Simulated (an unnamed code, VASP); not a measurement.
# MoSe2 in VASP and in the unnamed code

The input INCAR:

```
  PREC = Accurate
  ENCUT = 400
  EDIFF = 1E-6
  ISMEAR = 0
  SIGMA = 0.02
  LREAL = False
  LASPH = True
  NELM = 120
  ALGO = Normal
  ISIF = 2
  LWAVE = False
  LCHARG = False
  LDIPOL = True
  IDIPOL = 3
  DIPOL = 0.5 0.5 0.500
  GGA = PE
  IVDW = 12
  NBANDS = 20
  GGA_COMPAT = False
  NELMDL = -8
```

The input KPOINTS:

```
Automatic mesh
0
Gamma
  9 9 1
```

POSCAR

```
MoSe2
1.0
    3.1950000000      0.0000000000      0.0000000000
   -1.5975000000      2.7669511651      0.0000000000
    0.0000000000      0.0000000000     32.6832869434
Se Mo
2 1
Direct
    0.3333333333      0.6666666667      0.4514010548
    0.3333333333      0.6666666667      0.5485761035
    0.0000000000      0.0000000000      0.4999876968
```

Input for the unnamed code:

```yaml
crystal:
  lattice:
    - [3.195, 0.0, 0.0]
    - [-1.5975, 2.7669511651, 0.0]
    - [0.0, 0.0, 32.6832869434]
  atoms:
    - { symbol: Se, position: [0.3333333333, 0.6666666667, 0.4514010548] }
    - { symbol: Mo, position: [0.0, 0.0, 0.4999876968] }
    - { symbol: Se, position: [0.3333333333, 0.6666666667, 0.5485761035] }
  periodic: [true, true, false]
basis:
  ecutwfc: 420
kpoints:
  mp_grid: { grid: [9, 9, 1] }
hamiltonian:
  xc: pbe
  pseudopotentials: { kind: paw, paw: { folder: soft_1 } }
  dispersion: d3bj
scf:
  occupations: { method: gaussian, width: 0.02 }
output:
  forces: true
  stress: true
  eigenvalues: true
```

Alike in both runs: task single point; functional PBE; dispersion D3(BJ); k mesh 9 × 9 × 1; occupations gaussian, width 0.02 eV; no spin polarisation.

|  | VASP | unnamed code |
| --- | --- | --- |
| version | VASP 6.6.1 | unnamed code |
| potentials or method | VASP PAW PBE potentials, release 64 (Se, Mo_sv), cutoff 400 eV | scalar-relativistic, plane waves, PAW |
| valence electrons in the cell | 26 | 46 |

The unnamed code gave:

```
gap on the k mesh at the Fermi level (eV) : 1.68
least direct gap on the mesh (eV)         : 1.68
rms of the force components (eV/Å)        : 1.102
```

**Question.** Which values does VASP return?

**Answer.** gap on the k mesh at the Fermi level (eV): 1.68; least direct gap on the mesh (eV): 1.68; rms of the force components (eV/Å): 1.130.

VASP's potentials hold 26 valence electrons a cell and the unnamed code's 46, so a difference there can come from the potentials and not from the codes. The unnamed code's warnings: structure snapped to symmetry.

Cost of the runs:

|  | VASP | unnamed code |
| --- | --- | --- |
| wall time | not given | 10 s |
| run on | 1 core | 2 threads |
| processor | Intel Xeon 8259CL | Arm Neoverse N1 |
| launch command | `mpirun -np 1 vasp_std > vasp.out` | `dft run input.yaml --threads 2 --pin off --max-ram 6144MiB --backend cpu --events-out ev --progress --plain --runs-dir out` |

Each run was timed once on a host shared with other jobs, which can slow it. A run may also have computed things that aren't shown. The unnamed code was a development build.
